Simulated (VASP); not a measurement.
# Ge2Sb2Te5 (Cm) in VASP: settings compared

The runs below take Ge2Sb2Te5 through single point, relaxation of cell and atoms, with PBE, revPBE+D3(BJ).

Everything below comes from runs of VASP 6.6.1. Logs are shortened: lines on timing, memory, paths and dates and some standing lists are left out, and cuts for length are marked.

## Step 1: The cell of the first run

The structure is monoclinic, space group Cm (No. 8). The conventional cell has a = 13.374 Å, b = 6.042 Å, c = 9.438 Å, α = 90.00°, β = 134.63°, γ = 90.00°. Te (site symmetry m) has 2 Ge at 2.83 to 3.20 Å and 3 Sb at 3.00 to 3.03 Å within 3.7 Å. Te (site symmetry m) has 2 Sb at 2.97 to 3.08 Å and 3 Ge at 3.04 to 3.09 Å within 3.9 Å. Within 3.6 Å of Te (site symmetry m) lie 3 Ge at 2.77 to 3.03 Å and 2 Sb at 3.13 to 3.18 Å. Te (site symmetry m) has 2 Ge at 2.81 to 3.05 Å and 2 Sb at 2.91 to 3.10 Å within 3.7 Å. Te (site symmetry m) has 2 Ge at 2.89 to 3.17 Å and 3 Sb at 3.03 to 3.05 Å within 3.8 Å. Within 3.9 Å of Sb (site symmetry m) lie 6 Te at 2.97 to 3.13 Å. Sb (site symmetry m) has 6 Te at 2.91 to 3.18 Å within 3.8 Å. Within 3.6 Å of Ge (site symmetry m) lie 6 Te at 2.77 to 3.20 Å.

## Step 2: Single point, PBE

INCAR reads:

```
SYSTEM = Ge2Sb2Te5
PREC     = Accurate       ! precision mode
ENCUT    = 520            ! plane-wave cutoff, eV
EDIFF    = 1E-7           ! SCF threshold, eV
ISMEAR   = -1             ! smearing method
SIGMA    = 0.05           ! smearing width, eV
LREAL    = .FALSE.        ! projectors in reciprocal space
LASPH    = .TRUE.         ! aspherical terms in the spheres
NELM     = 60             ! most SCF steps
ALGO     = Normal         ! electronic algorithm
ISIF     = 2              ! what is computed and relaxed
LWAVE    = .FALSE.        ! write WAVECAR
LCHARG   = .FALSE.        ! write CHGCAR
GGA      = PE             ! functional
NBANDS   = 44             ! bands
```

KPOINTS reads:

```
Automatic mesh
0
G
  4 4 3
  0 0 0
```

POSCAR reads:

```
Ge2Sb2Te5
1.0
    6.7166763329     -3.0209505333     -0.0324794933
    6.7166763329      3.0209505333     -0.0324794933
   -6.7411831578      0.0000000000      6.7196540399
Te Sb Ge
5 2 2
Direct
    0.5962633122      0.5962633122      0.3904219577
    0.7964449789      0.7964449789      0.1843133842
   -0.0000657650     -0.0000657650     -0.0028652476
    0.2115413581      0.2115413581      0.8141375641
    0.4121892463      0.4121892463      0.6031178766
    0.8944915427      0.8944915427      0.5796777171
    0.1131498978      0.1131498978      0.4253647698
    0.2810701825      0.2810701825      0.1969284494
    0.4949152466      0.4949152466      0.0089035288
```

Potentials or basis: VASP PAW PBE potentials, release 64 (Te, Sb, Ge_d).

On the command line:

```
> cat potpaw_PBE.64/Te/POTCAR potpaw_PBE.64/Sb/POTCAR potpaw_PBE.64/Ge_d/POTCAR > POTCAR
> mpirun -np 1 vasp_std > vasp.out
```

OUTCAR:

```text
SYSTEM = Ge2Sb2Te5
   PREC = Accurate
   ENCUT = 520
   EDIFF = 1E-7
   ISMEAR = -1
   LREAL = .FALSE.
   LASPH = .TRUE.
   NELM = 60
   ISIF = 2
   GGA = PE

 ion  position               nearest neighbor table
   1  0.596  0.596  0.390-   9 2.83   6 3.00   7 3.03   7 3.03   8 3.20
   2  0.796  0.796  0.184-   6 2.97   8 3.04   8 3.04   7 3.08   9 3.09
   3  1.000  1.000  0.997-   8 2.77   9 3.03   9 3.03   6 3.13   7 3.18
   4  0.212  0.212  0.814-   9 2.81   7 2.91   8 3.05   6 3.10
   5  0.412  0.412  0.603-   8 2.89   6 3.03   6 3.03   7 3.05   9 3.17
   6  0.894  0.894  0.580-   2 2.97   1 3.00   5 3.03   5 3.03   4 3.10   3 3.13
   7  0.113  0.113  0.425-   4 2.91   1 3.03   1 3.03   5 3.05   2 3.08   3 3.18
   8  0.281  0.281  0.197-   3 2.77   5 2.89   2 3.04   2 3.04   4 3.05   1 3.20
   9  0.495  0.495  0.009-   4 2.81   1 2.83   3 3.03   3 3.03   2 3.09   5 3.17

  Warning from LATTYP: Got some problem with cell dimensions!
  Tried to take original basis but could not verify dimensions!
  LATTYP: Found a base centered monoclinic cell.
 ALAT       =    13.3744389043
 B/A-ratio  =     0.4517498723
 C/A-ratio  =     0.7056517067
 COS(beta)  =    -0.7025152807

  Lattice vectors:

 A1 = (  -0.0245068249,  -3.0209505333,   6.6871745466)
 A2 = (  -0.0245068249,   3.0209505333,   6.6871745466)
 A3 = (  -6.6921695080,   0.0000000000,  -6.6546950533)

Analysis of symmetry for initial positions (statically):
=====================================================================
 Subroutine PRICEL returns:
 Original cell was already a primitive cell.

 Routine SETGRP: Setting up the symmetry group for a
 base centered monoclinic supercell.

 Subroutine GETGRP returns: Found  2 space group operations
 (whereof  2 operations were pure point group operations)
 out of a pool of  4 trial point group operations.

The static configuration has the point symmetry C_1h.

Analysis of symmetry for dynamics (positions and initial velocities):
=====================================================================
 Subroutine PRICEL returns:
 Original cell was already a primitive cell.

 Routine SETGRP: Setting up the symmetry group for a
 base centered monoclinic supercell.

 Subroutine GETGRP returns: Found  2 space group operations
 (whereof  2 operations were pure point group operations)
 out of a pool of  4 trial point group operations.

The dynamic configuration has the point symmetry C_1h.

 Subroutine INISYM returns: Found  2 space group operations
 (whereof  2 operations are pure point group operations),
 and found     1 'primitive' translations

----------------------------------------------------------------------------------------

                                     Primitive cell

  volume of cell :     271.3707

  direct lattice vectors                    reciprocal lattice vectors
     6.716676333 -3.020950533 -0.032479493     0.074804467 -0.165510820  0.075044134
     6.716676333  3.020950533 -0.032479493     0.074804467  0.165510820  0.075044134
    -6.741183158  0.000000000  6.719654040     0.000723136  0.000000000  0.149542638

  length of vectors
     7.364844737  7.364844737  9.518261437     0.196522675  0.196522675  0.149544386

  position of ions in fractional coordinates (direct lattice)
     0.596263312  0.596263312  0.390421958
     0.796444979  0.796444979  0.184313384
     0.999934235  0.999934235  0.997134752
     0.211541358  0.211541358  0.814137564
     0.412189246  0.412189246  0.603117877
     0.894491543  0.894491543  0.579677717
     0.113149898  0.113149898  0.425364770
     0.281070183  0.281070183  0.196928449
     0.494915247  0.494915247  0.008903529

  ion indices of the primitive-cell ions
   primitive index   ion index
                 1           1
                 2           2
                 3           3
                 4           4
                 5           5
                 6           6
                 7           7
                 8           8
                 9           9

[... 48 lines left out ...]
 non-spin polarized calculation
  energy-cutoff  :      520.00
  volume of cell :      271.37
 maximum number of plane-waves:      7337
 NGX is ok and might be reduce to    56

 number of electron      67.9999996 magnetization

 Free energy of the ion-electron system (eV)
  ---------------------------------------------------
  ext. energy  EPLUGINS =         0.00000000
  ---------------------------------------------------
  free energy    TOTEN  =       -33.53810954 eV

  energy without entropy =      -33.52823150  energy(sigma->0) =      -33.53317052

 E-fermi :   5.9478     XC(G=0):  -9.4035

 val. band max:        5.8507951045   @ k =   0.5000  -0.0000   0.0000
 cond. band min:       6.0070880368   @ k =   0.5000  -0.0000   0.0000
 fundamental gap:      0.1562929323
 Fermi energy:         5.9477978047

 k-point     1 :       0.0000    0.0000    0.0000
  band No.  band energies     occupation
      1     -18.7457      2.00000
      2     -18.7361      2.00000
      3     -18.7321      2.00000
      4     -18.7293      2.00000
      5     -18.7289      2.00000
      6     -18.7239      2.00000
[... 36 lines left out ...]
     43      10.2835      0.00000
     44      10.3978      0.00000

 k-point     2 :       0.2500   -0.0000    0.0000
  band No.  band energies     occupation
      1     -18.7457      2.00000
      2     -18.7361      2.00000
      3     -18.7321      2.00000
      4     -18.7292      2.00000
      5     -18.7289      2.00000
      6     -18.7240      2.00000
[... 36 lines left out ...]
     43       9.7517      0.00000
     44       9.9215      0.00000

 k-point     3 :       0.5000   -0.0000    0.0000
  band No.  band energies     occupation
      1     -18.7457      2.00000
      2     -18.7361      2.00000
      3     -18.7321      2.00000
      4     -18.7291      2.00000
      5     -18.7289      2.00000
      6     -18.7240      2.00000
[... 647 lines left out ...]
     43       9.5145      0.00000
     44       9.7800      0.00000

 k-point    17 :      -0.2500   -0.2500    0.3333
  band No.  band energies     occupation
      1     -18.7458      2.00000
      2     -18.7360      2.00000
      3     -18.7322      2.00000
      4     -18.7293      2.00000
      5     -18.7287      2.00000
      6     -18.7240      2.00000
[... 36 lines left out ...]
     43       9.8908      0.00000
     44      10.6806      0.00000

------------------------ aborting loop because EDIFF is reached ----------------------------------------

  FORCE on cell =-STRESS in cart. coord.  units (eV):
  Direction    XX          YY          ZZ          XY          YZ          ZX
  --------------------------------------------------------------------------------------
  -------------------------------------------------------------------------------------
  Total        3.4283825      3.3256210      3.3930414      0.0000000      0.0000000      0.0093351
  in kB       20.2412284     19.6345224     20.0325738      0.0000000      0.0000000      0.0551148
  external PRESSURE =      19.9694415 kB  Pullay stress =       0.0000000 kB

 VOLUME and BASIS-vectors are now :
 -----------------------------------------------------------------------------
  energy-cutoff  :      520.00
  volume of cell :      271.37
      direct lattice vectors                 reciprocal lattice vectors
     6.716676333 -3.020950533 -0.032479493     0.074804467 -0.165510820  0.075044134
     6.716676333  3.020950533 -0.032479493     0.074804467  0.165510820  0.075044134
    -6.741183158  0.000000000  6.719654040     0.000723136  0.000000000  0.149542638

 POSITION                                       TOTAL-FORCE (eV/Angst)
 -----------------------------------------------------------------------------------
      5.37791      0.00000      2.58477        -0.009687      0.000000      0.001218
      9.45644      0.00000      1.18679         0.001200      0.000000     -0.005942
      6.71060      0.00000      6.63545        -0.007920      0.000000     -0.005986
     -2.64654      0.00000      5.45698        -0.005462      0.000000      0.000848
      1.47136      0.00000      4.02597         0.003020      0.000000      0.008766
      8.10831      0.00000      3.83713         0.004200      0.000000      0.015635
     -1.34748      0.00000      2.85095        -0.004184      0.000000     -0.005201
      2.44818      0.00000      1.30503         0.014269      0.000000     -0.001779
      6.58835      0.00000      0.02768         0.004564      0.000000     -0.007558
 -----------------------------------------------------------------------------------
    total drift:                                0.000514     -0.000000     -0.000333

  FREE ENERGIE OF THE ION-ELECTRON SYSTEM (eV)
  ---------------------------------------------------
  free  energy   TOTEN  =       -33.5381095364 eV

  energy  without entropy=      -33.5282314974  energy(sigma->0) =      -33.53317052
```

It took 5.2 min on 1 thread of Intel Xeon Platinum 8259CL at 2.50GHz (Skylake/Cascade Lake), shared host; peak memory 0.57 GiB.

What came out:

```yaml
Free_energy: -33.5381 eV
Pressure: 2.0 GPa
Largest_force: 0.016 eV/Å
Band_gap_on_the_k_mesh: 0.16 eV
```

Forces on the atoms (eV/Å):
```
Te  -0.010  0.000  0.001
Te   0.001  0.000 -0.006
Te  -0.008  0.000 -0.006
Te  -0.005  0.000  0.001
Te   0.003  0.000  0.009
Sb   0.004  0.000  0.016
Sb  -0.004  0.000 -0.005
Ge   0.014  0.000 -0.002
Ge   0.005  0.000 -0.008
```

Levels at points of the mesh, in eV from the valence-band top:
```
           k point  band 31  band 32  band 33  band 34  band 35  band 36  band 37  band 38
(0.00, 0.00, 0.00)    -0.80    -0.48    -0.44    -0.37     1.09     1.47     2.45     2.50
(0.50, 0.00, 0.00)    -0.77    -0.60    -0.47     0.00     0.16     0.65     0.82     1.13
(0.50, 0.50, 0.00)    -2.32    -1.06    -0.94    -0.94     1.93     2.49     2.92     3.18
```

Caveat: spin-orbit coupling is left out, which moves the levels of the heavy elements. A k mesh can miss the band edges.

## Step 3: Relaxation of cell and atoms, PBE

This run uses another cell than the first one, of 31.91 Å³/atom.

INCAR reads:

```
  PREC = Accurate
  ENCUT = 600
  EDIFF = 1E-6
  ISMEAR = -1
  SIGMA = 0.05
  LREAL = False
  LASPH = True
  NELM = 100
  ALGO = Normal
  ISIF = 3
  LWAVE = False
  LCHARG = False
  GGA = PE
  IBRION = 2
  NSW = 60
  EDIFFG = -0.01
  KPAR = 2
```

KPOINTS reads:

```
regular mesh
0
Gamma
  5 5 4
```

POSCAR reads:

```
Ge2Sb2Te5
1.0
    6.8391360000     -3.0660060000      0.0000000000
    6.8391360000      3.0660060000      0.0000000000
   -6.8309770000      0.0000000000      6.8476090000
Te Sb Ge
5 2 2
Direct
    0.5947020000      0.5947020000      0.3864330000
    0.7952880000      0.7952880000      0.1961120000
    0.0083240000      0.0083240000      0.0064350000
    0.2065190000      0.2065190000      0.8098030000
    0.3999590000      0.3999590000      0.5971180000
    0.9017080000      0.9017080000      0.5878730000
    0.1118700000      0.1118700000      0.4173520000
    0.2842870000      0.2842870000      0.1878300000
    0.4973430000      0.4973430000      0.0110440000
```

Potentials or basis: VASP PAW PBE potentials, release 64 (Te, Sb, Ge_d).

On the command line:

```
> cat potpaw_PBE.64/Te/POTCAR potpaw_PBE.64/Sb/POTCAR potpaw_PBE.64/Ge_d/POTCAR > POTCAR
> mpirun -np 2 vasp_std > vasp.out
```

Wall time 90 min (2 MPI ranks of Intel Xeon 6975P-C (Granite Rapids), shared host); peak memory 0.99 GiB.

It converged, with:

```
Free energy                           : -33.6306 eV
Relaxed volume                        : 32.19 Å³/atom
Relaxed cell                          : a = 7.575 Å, b = 7.575 Å, c = 9.822 Å, α = 131.08°, β = 131.08°, γ = 47.65°
Space group after relaxing (to 0.1 Å) : Cm (No. 8)
Energy gained by relaxing             : 5.5 meV/atom
Ionic steps                           : 50
Pressure after relaxing               : 0.0 GPa
Largest force after relaxing          : 0.009 eV/Å
Band gap on the k mesh                : 0.23 eV (least direct gap 0.32 eV)
```

Forces in eV/Å, atoms in the order of the input:
```
Te  -0.001  0.000  0.002
Te  -0.008  0.000 -0.003
Te  -0.003  0.000  0.004
Te   0.000  0.000  0.003
Te   0.001  0.000  0.004
Sb  -0.001  0.000 -0.005
Sb   0.006  0.000  0.002
Ge   0.005  0.000 -0.005
Ge   0.001  0.000 -0.001
```

Step by step:
```
step  energy change (eV)  largest force (eV/Å)  pressure (GPa)  volume (Å³)
   1              0.0000                0.1868           -0.09       287.17
   3             -0.0073                0.1415            0.15       285.57
   5             -0.0197                0.0973            0.07       286.51
   7             -0.0232                0.1457            0.00       287.30
   9             -0.0323                0.1525           -0.05       287.98
  11             -0.0387                0.0599            0.01       287.73
  13             -0.0397                0.0493            0.00       287.76
  15             -0.0412                0.0488            0.02       287.79
  17             -0.0424                0.0420           -0.03       288.23
  19             -0.0433                0.0485            0.01       288.37
  21             -0.0435                0.0523            0.18       287.72
  23             -0.0444                0.0377            0.05       288.41
  25             -0.0449                0.0443           -0.03       289.23
  27             -0.0456                0.0342           -0.04       289.47
  29             -0.0461                0.0306            0.08       289.03
  31             -0.0468                0.0329           -0.03       289.80
  33             -0.0472                0.0355            0.02       289.69
  35             -0.0478                0.0364            0.02       289.75
  37             -0.0477                0.0528            0.10       289.99
  39             -0.0488                0.0385           -0.05       290.38
  41             -0.0488                0.0384           -0.03       290.37
  43             -0.0493                0.0236            0.03       290.01
  45             -0.0495                0.0172           -0.03       290.20
  47             -0.0497                0.0125            0.01       289.83
  49             -0.0497                0.0105           -0.01       289.86
  50             -0.0498                0.0089            0.01       289.74
```

Final structure:
```
Te Sb Ge
1.0
     6.92874   -3.06003   -0.06784
     6.92874    3.06003   -0.06784
    -6.98849    0.00000    6.90127
Te Sb Ge
5 2 2
Direct
  0.59939 0.59939 0.38408
  0.80145 0.80145 0.19652
  0.00524 0.00524 0.99892
  0.21405 0.21405 0.81032
  0.40546 0.40546 0.59564
  0.89163 0.89163 0.57728
  0.11139 0.11139 0.43030
  0.27907 0.27907 0.20085
  0.49232 0.49232 0.00608
```

Levels at points of the mesh, in eV from the valence-band top:
```
           k point  band 31  band 32  band 33  band 34  band 35  band 36  band 37  band 38
(0.00, 0.00, 0.00)    -0.85    -0.57    -0.55    -0.42     1.06     1.39     2.27     2.42
(0.00, 0.00, 0.50)    -0.89    -0.77    -0.60    -0.52     0.91     1.51     1.68     2.60
```

Caveat: spin-orbit coupling is left out, which moves the levels of the heavy elements.

## Step 4: Single point, revPBE+D3(BJ)

This run uses another cell than the first one, of 30.82 Å³/atom.

INCAR reads:

```
SYSTEM = Ge2Sb2Te5
  ALGO = Normal
  EDIFF = 1E-6
  ENCUT = 520
  GGA = RE
  ISIF = 2
  ISMEAR = -1
  IVDW = 12
  LASPH = .True.
  LCHARG = .False.
  LREAL = .False.
  LWAVE = .False.
  NBANDS = 44
  NELM = 60
  PREC = Accurate
  SIGMA = 0.05
```

KPOINTS reads:

```
k-points
0
Gamma
  5 5 4
  0 0 0
```

POSCAR reads:

```
Ge2Sb2Te5
1.0
    6.7723850541     -3.0513609901     -0.0378362652
    6.7723850541      3.0513609901     -0.0378362652
   -6.8021888276      0.0000000000      6.7485486493
Te Sb Ge
5 2 2
Direct
    0.6101322838      0.6101322838      0.4182364915
    0.8036415420      0.8036415420      0.1852787400
   -0.0085805200     -0.0085805200     -0.0094975046
    0.2074383737      0.2074383737      0.8019567921
    0.4181512836      0.4181512836      0.6072148797
    0.8908058025      0.8908058025      0.5681901479
    0.1177985438      0.1177985438      0.4225148574
    0.2695303724      0.2695303724      0.1877743193
    0.4910823182      0.4910823182      0.0183312768
```

On the command line:

```
> cat potpaw_PBE.64/Te/POTCAR potpaw_PBE.64/Sb/POTCAR potpaw_PBE.64/Ge_d/POTCAR > POTCAR
> mpirun -np 1 vasp_std > vasp.out
```

It took 17 min on 1 thread of Intel Xeon (Emerald Rapids), shared host; peak memory 0.71 GiB.

The run converged. Its results:

* Free energy: -37.8036 eV
* Pressure: 0.0 GPa
* Largest force: 0.015 eV/Å
* Band gap on the k mesh: 0.12 eV (least direct gap 0.28 eV)
* Dispersion energy per atom: -0.790 eV

Forces on the atoms (eV/Å):
```
Te  -0.009  0.000  0.001
Te   0.005  0.000 -0.005
Te  -0.007  0.000  0.000
Te  -0.013  0.000 -0.001
Te  -0.003  0.000  0.004
Sb   0.005  0.000  0.014
Sb   0.004  0.000 -0.008
Ge   0.010  0.000 -0.003
Ge   0.007  0.000 -0.003
```

Levels at points of the mesh, in eV from the valence-band top:
| k point | band 30 | band 31 | band 32 | band 33 | band 34 | band 35 | band 36 | band 37 | band 38 | band 39 |
| --- | --- | --- | --- | --- | --- | --- | --- | --- | --- | --- |
| (0.00, 0.00, 0.00) | -1.43 | -0.98 | -0.59 | -0.49 | -0.44 | 1.06 | 1.47 | 2.31 | 2.41 | 3.35 |
| (0.00, 0.00, 0.50) | -1.47 | -0.88 | -0.83 | -0.54 | -0.38 | 0.87 | 1.63 | 1.76 | 2.54 | 2.71 |

Caveat: the PAW data sets were made with another functional, which shifts forces and pressure a little; spin-orbit coupling is left out, which moves the levels of the heavy elements.

## Step 5: The runs side by side

```tsv
task	level	cell	k mesh	cutoff (eV)	gap on the mesh (eV)	pressure (GPa)	largest force (eV/Å)
single point	PBE	a = 7.365, b = 7.365, c = 9.518 Å, angles 130.5, 130.5, 48.4°, 9 atoms, atomic positions A	4 × 4 × 3	520	0.16	2.0	0.02
relaxation of cell and atoms	PBE	relaxed from a = 7.495, b = 7.495, c = 9.672 Å, angles 130.1, 130.1, 48.3°, 9 atoms, atomic positions B	5 × 5 × 4	600	0.23	0.0	0.01
single point	revPBE+D3(BJ)	a = 7.428, b = 7.428, c = 9.582 Å, angles 130.6, 130.6, 48.5°, 9 atoms, atomic positions C	5 × 5 × 4	520	0.12	0.0	0.02
```

Alike in all rows: potentials or basis VASP PAW PBE potentials, release 64 (Te, Sb, Ge_d); no spin polarisation; smearing fermi-dirac 0.05 eV.

Caveats: spin-orbit coupling is left out, which moves the levels of the heavy elements; the PAW data sets were made with another functional, which shifts forces and pressure a little (at least some runs).

Absolute energies hang on the potentials; compare differences alone.
